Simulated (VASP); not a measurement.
# Pd (I4/mmm) in VASP: electric field gradients with PBE

Aim: the electric field gradients of Pd with PBE.

All numbers are computed with VASP 6.6.1; they aren't measurements. Logs are shortened: lines on timing, memory, paths and dates and some standing lists are left out, and cuts for length are marked.

## Step 1: The cell of the first run

The structure is tetragonal, space group I4/mmm (No. 139). Conventional cell: a = 2.811 Å, b = 2.811 Å, c = 3.886 Å, α = 90.00°, β = 90.00°, γ = 90.00°. Pd (site symmetry 4/mmm) has 12 Pd at 2.78 to 2.81 Å within 3.7 Å.

## Step 2: Electric field gradients, PBE (z stretched by -1.5 % at fixed volume)

INCAR reads:

```
SYSTEM = Pd
PREC = Accurate
ENCUT = 520
EDIFF = 1E-8
ISMEAR = -1
SIGMA = 0.08
LREAL = .FALSE.
LASPH = .TRUE.
NELM = 80
ALGO = Normal
ISIF = 2
LWAVE = .FALSE.
LCHARG = .FALSE.
GGA = PE
LEFG = .TRUE.
NBANDS = 11
```

KPOINTS reads:

```
regular mesh
0
G
  19 19 19
  0 0 0
```

POSCAR reads:

```
Pd
1.0
    0.0000000000      1.9876082609      1.9430552011
    1.9876082609      0.0000000000      1.9430552011
    1.9876082609      1.9876082609      0.0000000000
Pd
1
Direct
    0.0000000000      0.0000000000      0.0000000000
```

Potentials or basis: VASP PAW PBE potentials, release 64 (Pd).

Started as:

```
> cat potpaw_PBE.64/Pd/POTCAR > POTCAR
> mpirun -np 1 vasp_std > vasp.out
```

OUTCAR:

```text
SYSTEM = Pd
   PREC = Accurate
   ENCUT = 520
   EDIFF = 1E-8
   ISMEAR = -1
   LREAL = .FALSE.
   LASPH = .TRUE.
   NELM = 80
   ISIF = 2
   GGA = PE

 ion  position               nearest neighbor table
   1  0.000  0.000  0.000-

  LATTYP: Found a body centered tetragonal cell.
 ALAT       =     2.8109025592
 C/A-ratio  =     1.3825133815

  Lattice vectors:

 A1 = (   0.0000000000,  -1.9876082609,  -1.9430552011)
 A2 = (   0.0000000000,   1.9876082609,  -1.9430552011)
 A3 = (   1.9876082609,   0.0000000000,   1.9430552011)

Analysis of symmetry for initial positions (statically):
=====================================================================
 Subroutine PRICEL returns:
 Original cell was already a primitive cell.

 Routine SETGRP: Setting up the symmetry group for a
 body centered tetragonal supercell.

 Subroutine GETGRP returns: Found 16 space group operations
 (whereof 16 operations were pure point group operations)
 out of a pool of 16 trial point group operations.

The static configuration has the point symmetry D_4h.

Analysis of symmetry for dynamics (positions and initial velocities):
=====================================================================
 Subroutine PRICEL returns:
 Original cell was already a primitive cell.

 Routine SETGRP: Setting up the symmetry group for a
 body centered tetragonal supercell.

 Subroutine GETGRP returns: Found 16 space group operations
 (whereof 16 operations were pure point group operations)
 out of a pool of 16 trial point group operations.

The dynamic configuration has the point symmetry D_4h.

 Subroutine INISYM returns: Found 16 space group operations
 (whereof 16 operations are pure point group operations),
 and found     1 'primitive' translations

----------------------------------------------------------------------------------------

                                     Primitive cell

  volume of cell :      15.3524

  direct lattice vectors                    reciprocal lattice vectors
     0.000000000  1.987608261  1.943055201    -0.251558624  0.251558624  0.257326709
     1.987608261  0.000000000  1.943055201     0.251558624 -0.251558624  0.257326709
     1.987608261  1.987608261  0.000000000     0.251558624  0.251558624 -0.257326709

  length of vectors
     2.779577326  2.779577326  2.810902559     0.439067783  0.439067783  0.439067783

  position of ions in fractional coordinates (direct lattice)
     0.000000000  0.000000000  0.000000000

  ion indices of the primitive-cell ions
   primitive index   ion index
                 1           1

----------------------------------------------------------------------------------------

 KPOINTS: regular mesh

Automatic generation of k-mesh.
 Grid dimensions read from file:
 generate k-points for:   19   19   19

 Generating k-lattice:

  Cartesian coordinates                     Fractional coordinates (reciprocal lattice)
    -0.013239928  0.013239928  0.013543511     0.052631579  0.000000000  0.000000000
     0.013239928 -0.013239928  0.013543511     0.000000000  0.052631579  0.000000000
     0.013239928  0.013239928 -0.013543511     0.000000000  0.000000000  0.052631579

  Length of vectors
     0.023108831  0.023108831  0.023108831

  Shift w.r.t. Gamma in fractional coordinates (k-lattice)
     0.000000000  0.000000000  0.000000000

 Subroutine IBZKPT returns following result:
 ===========================================

 Found    550 irreducible k-points:

 Following reciprocal coordinates:
            Coordinates               Weight
  0.000000  0.000000  0.000000      1.000000
  0.052632  0.000000  0.000000      8.000000
  0.105263  0.000000  0.000000      8.000000
  0.157895  0.000000  0.000000      8.000000
  0.210526  0.000000  0.000000      8.000000
  0.263158  0.000000  0.000000      8.000000
[... 16 lines left out ...]
 -0.315789  0.052632  0.000000      8.000000
 -0.263158  0.052632  0.000000      8.000000
 [... further k-points ...]
   k-points           NKPTS =    550   k-points in BZ     NKDIM =    550   number of bands    NBANDS=     11
   number of dos      NEDOS =    301   number of ions     NIONS =      1
   total plane-waves  NPLWV =  13824
   dimension x,y,z NGX =    24 NGY =   24 NGZ =   24
   dimension x,y,z NGXF=    48 NGYF=   48 NGZF=   48
   ions per type =               1
   NGX,Y,Z   is equivalent  to a cutoff of  14.35, 14.35, 14.19 a.u.
   NGXF,Y,Z  is equivalent  to a cutoff of  28.71, 28.71, 28.39 a.u.
 SYSTEM =  Pd
   PREC   = accura    normal or accurate (medium, high low for compatibility)
   ISTART =      0    job   : 0-new  1-cont  2-samecut
   ICHARG =      2    charge: 1-file 2-atom 10-const
   ISPIN  =      1    spin polarized calculation?
   LNONCOLLINEAR =      F non collinear calculations
   LSORBIT =      F    spin-orbit coupling
   LASPH  =      T    aspherical Exc in radial PAW
   ENCUT  =  520.0 eV  38.22 Ry    6.18 a.u.   5.17  5.17  5.23*2*pi/ulx,y,z
   NELM   =     80;   NELMIN=  2; NELMDL= -5     # of ELM steps
   EDIFF  = 0.1E-07   stopping-criterion for ELM
   LREAL  =      F    real-space projection
   EDIFFG = 0.1E-06   stopping-criterion for IOM
   NSW    =      0    number of steps for IOM
   IBRION =     -1    ionic relax: 0-MD 1-quasi-New 2-CG
   NFREE  =      0    steps in history (QN), initial steepest desc. (CG)
   ISIF   =      2    stress and relaxation
   ISYM   =      2    0-nonsym 1-usesym 2-fastsym
   POTIM  = 0.5000    time-step for ionic-motion
   TEBEG  =    0.0;   TEEND  =   0.0 temperature during run
   PSTRESS=    0.0 pullay stress
   NELECT =      10.0000    total number of electrons
   NUPDOWN=      -1.0000    fix difference up-down
   EMIN   =  10.00;   EMAX   =-10.00  energy-range for DOS
   EFERMI =   0.00;   METHOD = LEGACY
   ISMEAR =    -1;   SIGMA  =   0.08  broadening in eV -4-tet -1-fermi 0-gaus
   EFERMI_NEDOS =   21; number of points for ismear=-14 and -15
   IALGO  =     38    algorithm
   IMIX   =      4    mixing-type and parameters
     AMIX     =   0.40;   BMIX     =  1.00
     AMIX_MAG =   1.60;   BMIX_MAG =  1.00
  volume/ion in A,a.u.               =      15.35       103.60
  Fermi-wavevector in a.u.,A,eV,Ry     =   1.419110  2.681728 27.400391  2.013872
  Thomas-Fermi vector in A             =   2.540165
   LORBIT       =      0    0 simple, 1 ext, 2 COOP (PROOUT), +10 PAW based schemes
   GGA     = PE    functional components
   LHFCALC =     F    Hartree Fock is set to
   AEXX    =    0.0000 exact exchange contribution
   IVDW    =     0    specifies the selected vdW correction
   LEPSILON=     F    determine dielectric tensor
   LRPA    =     F    only Hartree local field effects (RPA)
 non-spin polarized calculation
  energy-cutoff  :      520.00
  volume of cell :       15.35
 maximum number of plane-waves:       432
 NGX is ok and might be reduce to    24
   NGX = 11   NGY = 11   NGZ = 11

 number of electron      10.0000000 magnetization

 number of electron       9.9999999 magnetization

 Free energy of the ion-electron system (eV)
  ---------------------------------------------------
  ext. energy  EPLUGINS =         0.00000000
  ---------------------------------------------------
  free energy    TOTEN  =        -5.23968069 eV

  energy without entropy =       -5.19384923  energy(sigma->0) =       -5.21676496

 E-fermi :   9.1476     XC(G=0): -12.9355

 val. band max:        9.1452813800   @ k =  -0.3684   0.4211   0.2105
 cond. band min:       9.1490122662   @ k =  -0.3684   0.4211   0.0526
 fundamental gap:      0.0037308863
 Fermi energy:         9.1476147434

 k-point     1 :       0.0000    0.0000    0.0000
  band No.  band energies     occupation
      1       2.2883      2.00000
      2       6.4014      2.00000
      3       6.4014      2.00000
      4       6.5990      2.00000
      5       7.8682      2.00000
      6       8.0697      2.00000
      7      26.2973      0.00000
      8      30.6689      0.00000
      9      30.6689      0.00000
     10      31.1751      0.00000
     11      35.4538      0.00000

 k-point     2 :       0.0526    0.0000    0.0000
  band No.  band energies     occupation
      1       2.3859      2.00000
      2       6.3880      2.00000
      3       6.4348      2.00000
      4       6.6118      2.00000
      5       7.8549      2.00000
      6       8.0515      2.00000
      7      26.3934      0.00000
      8      30.1053      0.00000
      9      30.7744      0.00000
     10      31.1481      0.00000
     11      35.5646      0.00000

 k-point     3 :       0.1053    0.0000    0.0000
  band No.  band energies     occupation
      1       2.6694      2.00000
      2       6.3276      2.00000
      3       6.5221      2.00000
      4       6.6749      2.00000
      5       7.8288      2.00000
      6       8.0091      2.00000
      7      26.5998      0.00000
      8      28.7161      0.00000
      9      31.0743      0.00000
     10      31.4059      0.00000
     11      35.9824      0.00000

 k-point     4 :       0.1579    0.0000    0.0000
  band No.  band energies     occupation
      1       3.1050      2.00000
      2       6.2502      2.00000
      3       6.6220      2.00000
      4       6.7720      2.00000
      5       7.8339      2.00000
      6       7.9812      2.00000
      7      26.3077      0.00000
      8      27.5806      0.00000
      9      31.5132      0.00000
     10      31.8219      0.00000
     11      35.0480      0.00000

 k-point     5 :       0.2105    0.0000    0.0000
  band No.  band energies     occupation
      1       3.6095      2.00000
      2       6.2637      2.00000
      3       6.6709      2.00000
      4       6.8356      2.00000
      5       7.9335      2.00000
      6       8.0300      2.00000
      7      24.7311      0.00000
      8      27.4177      0.00000
      9      31.9606      0.00000
     10      32.2327      0.00000
     11      34.4516      0.00000
[... 211 lines left out ...]
 k-point    21 :      -0.4211    0.0526    0.0000
  band No.  band energies     occupation
      1       4.2265      2.00000
      2       6.4067      2.00000
      3       6.4999      2.00000
      4       8.5166      1.99925
      5       8.9607      1.82375
      6      10.1936      0.00000
      7      16.9752      0.00000
      8      25.8251      0.00000
      9      29.4840      0.00000
     10      29.9691      0.00000
     11      35.6181      0.00000

 k-point    22 :      -0.3684    0.0526    0.0000
  band No.  band energies     occupation
      1       4.2725      2.00000
      2       6.4708      2.00000
      3       6.5754      2.00000
      4       8.0545      2.00000
      5       8.6949      1.99305
      6       9.4596      0.03969
      7      18.5098      0.00000
      8      26.1284      0.00000
      9      29.7098      0.00000
     10      30.8552      0.00000
     11      35.2918      0.00000

 k-point    23 :      -0.3158    0.0526    0.0000
  band No.  band energies     occupation
      1       4.2915      2.00000
      2       6.5646      2.00000
      3       6.6725      2.00000
      4       7.2958      2.00000
      5       8.3686      1.99988
      6       8.9441      1.85431
      7      20.3450      0.00000
      8      26.5612      0.00000
      9      30.1475      0.00000
     10      32.0441      0.00000
     11      34.6077      0.00000

 k-point    24 :      -0.2632    0.0526    0.0000
  band No.  band energies     occupation
      1       4.1817      2.00000
      2       6.5569      2.00000
      3       6.6641      2.00000
      4       6.8149      2.00000
      5       8.0425      2.00000
      6       8.5809      1.99832
      7      22.2863      0.00000
      8      27.0229      0.00000
      9      30.6753      0.00000
     10      33.3934      0.00000
     11      33.7329      0.00000

 [... further k-points ...]
[... 5 lines left out ...]
  --------------------------------------------------------------------------------------
  -------------------------------------------------------------------------------------
  Total       -0.0578816     -0.0578816      0.0377443      0.0000000     -0.0000000     -0.0000000
  in kB       -6.0405188     -6.0405188      3.9389909      0.0000000     -0.0000000     -0.0000000
  external PRESSURE =      -2.7140156 kB  Pullay stress =       0.0000000 kB

 VOLUME and BASIS-vectors are now :
 -----------------------------------------------------------------------------
  energy-cutoff  :      520.00
  volume of cell :       15.35
      direct lattice vectors                 reciprocal lattice vectors
     0.000000000  1.987608261  1.943055201    -0.251558624  0.251558624  0.257326709
     1.987608261  0.000000000  1.943055201     0.251558624 -0.251558624  0.257326709
     1.987608261  1.987608261  0.000000000     0.251558624  0.251558624 -0.257326709

 POSITION                                       TOTAL-FORCE (eV/Angst)
 -----------------------------------------------------------------------------------
      0.00000      0.00000      0.00000        -0.000000     -0.000000      0.000000
 -----------------------------------------------------------------------------------
    total drift:                               -0.000000      0.000000     -0.000000

  FREE ENERGIE OF THE ION-ELECTRON SYSTEM (eV)
  ---------------------------------------------------
  free  energy   TOTEN  =        -5.2396806939 eV

  energy  without entropy=       -5.1938492336  energy(sigma->0) =       -5.21676496

 Electric field gradients (V/A^2)
---------------------------------------------------------------------
 ion       V_xx      V_yy      V_zz      V_xy      V_xz      V_yz
---------------------------------------------------------------------
   1      -1.678    -1.678     3.355     0.000    -0.000    -0.000
---------------------------------------------------------------------

 Electric field gradients after diagonalization (V/A^2)
 (convention: |V_zz| > |V_xx| > |V_yy|)
----------------------------------------------------------------------
 ion       V_xx      V_yy      V_zz     asymmetry (V_yy - V_xx)/ V_zz
----------------------------------------------------------------------
   1      -1.678    -1.677     3.355       0.000
----------------------------------------------------------------------

           NMR quadrupolar parameters

 Cq : quadrupolar parameter    Cq=e*Q*V_zz/h
 eta: asymmetry parameters     (V_yy - V_xx)/ V_zz
 Q  : nuclear electric quadrupole moment in mb (millibarn)
----------------------------------------------------------------------
 ion       Cq(MHz)       eta       Q (mb)
----------------------------------------------------------------------
   1       0.008       0.000       1.000
----------------------------------------------------------------------
```

Wall time 48 s (1 thread of Intel Xeon Platinum 8375C at 2.90GHz (Ice Lake), shared host); peak memory 0.22 GiB.

What came out:

```
Free energy                             : -5.2397 eV
Pressure                                : -0.3 GPa
Band gap on the k mesh                  : zero (bands 5 and 6 overlap by 1.50 eV)
Largest electric field gradient by atom : Pd +3.4 V/Å²
```

Levels at points of the mesh, in eV from the Fermi level:
```tsv
k point	band 2	band 3	band 4	band 5	band 6	band 7	band 8	band 9
(0.00, 0.00, 0.00)	-2.75	-2.75	-2.55	-1.28	-1.08	17.15	21.52	21.52
```

Electric field gradients, principal values (V/Å²):
| atom | least | middle | greatest (by size) |
| --- | --- | --- | --- |
| 1 Pd | -1.677 | -1.678 | 3.355 |

Caveat: without QUAD_EFG the Cq values of the log hold for a quadrupole moment of 1 mb, not for the nuclei.
